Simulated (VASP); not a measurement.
A run of VASP 6.6.1 is set up as follows.

INCAR

```
SYSTEM = AlO2
  PREC = Accurate
  ENCUT = 520
  EDIFF = 1E-6
  ISMEAR = -1
  SIGMA = 0.05
  LREAL = .False.
  LASPH = .True.
  NELM = 60
  ALGO = Normal
  ISIF = 2
  LWAVE = .False.
  LCHARG = .False.
  GGA = PS
  NBANDS = 24
```

Contents of KPOINTS:

```
regular mesh
0
Gamma
  9 9 7
  0 0 0
```

File POSCAR:

```
AlO2
1.0
    1.4326936332     -4.8213280788      0.0000000000
    1.4326936332      4.8213280788      0.0000000000
    0.0000000000      0.0000000000      3.5555683570
Al O
2 4
Direct
    0.6610529417      0.3389470583      0.7500000000
    0.3389470583      0.6610529417      0.2500000000
    0.0267970281      0.9732029719      0.7500000000
    0.9732029719      0.0267970281      0.2500000000
    0.2965761276      0.7034238724      0.7500000000
    0.7034238724      0.2965761276      0.2500000000
```

Potentials or basis: VASP PAW PBE potentials, release 64 (Al, O).

Run with:

```bash
$ cat potpaw_PBE.64/Al/POTCAR potpaw_PBE.64/O/POTCAR > POTCAR
$ mpirun -np 1 vasp_std > vasp.out
```

Question: What does it give for the band gap on the k mesh?

Answer: 1.07 eV (least direct gap 1.13 eV).

Question: Predict the pressure.

Answer: 10.2 GPa.

Question: Estimate the largest force.

Answer: 0.023 eV/Å.

Stress tensor (GPa, compression positive):
```
10.23  0.00  0.00
 0.00 10.00  0.00
 0.00  0.00 10.26
```

Caveat: the cell stands under pressure; the PAW data sets were made with another functional, which shifts forces and pressure a little. A k mesh can miss the band edges.

The PBEsol single point behind this (6 atoms in its input) took 63 s (wall time) on one MPI rank of Intel Xeon 6975P-C (Granite Rapids). The host was shared with other jobs, which can slow a run.
